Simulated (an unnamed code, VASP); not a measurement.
Te2Mo in VASP and in the unnamed code

```
CELL_PARAMETERS angstrom
3.56565 0.00000 0.00000
-1.78283 3.08795 0.00000
0.00000 0.00000 14.64778
ATOMIC_POSITIONS crystal
Te 0.33333 0.66667 0.62782
Te 0.66667 0.33333 0.12782
Te 0.66667 0.33333 0.37218
Te 0.33333 0.66667 0.87218
Mo 0.33333 0.66667 0.25000
Mo 0.66667 0.33333 0.75000
```

Alike in both runs: task relaxation of cell and atoms; functional PBE; k mesh 12 × 12 × 2; occupations gaussian, width 0.02 eV; no spin polarisation.

|  | VASP | unnamed code |
| --- | --- | --- |
| version | VASP 6.6.1 | unnamed code |
| potentials or method | VASP PAW PBE potentials, release 64 (Te, Mo_sv) | scalar-relativistic, plane waves, PAW |
| plane-wave cutoff (eV) | 600 | 420 |
| valence electrons in the cell | 52 | 92 |

The unnamed code gave:

| Item | Value |
| --- | --- |
| gap on the k mesh at the Fermi level, each at its own relaxed structure (eV) | 1.02 |
| relaxed volume (Å³/atom) | 27.99 |
| relaxed length of the cell vector where the two differ most in proportion (Å) | 15.332 |

Problem. What did VASP give for the same quantities?

Solution. gap on the k mesh at the Fermi level, each at its own relaxed structure (eV): 1.01; relaxed volume (Å³/atom): 27.88; relaxed length of the cell vector where the two differ most in proportion (Å): 15.281.

VASP's potentials hold 52 valence electrons a cell and the unnamed code's 92, so a difference there can come from the potentials and not from the codes.

Spin-orbit coupling is off throughout.

How long it took:

|  | VASP | unnamed code |
| --- | --- | --- |
| wall time | not given | 51 s |
| run on | 1 core | 4 threads |
| processor | Intel Xeon Platinum 8259CL (Skylake/Cascade Lake) | Intel Xeon Platinum 8488C (Sapphire Rapids) |
| launch command | `mpirun -np 1 vasp_std > vasp.out` | `dft run input.yaml --threads 4 --pin off --max-ram 8192MiB --backend cpu --events-out ev --progress --plain --runs-dir out` |

Each run was timed once on a host shared with other jobs, which can slow it. The unnamed code's time covers its whole relaxation, of 8 steps. The unnamed code was a development build. These times show the scale of the cost.
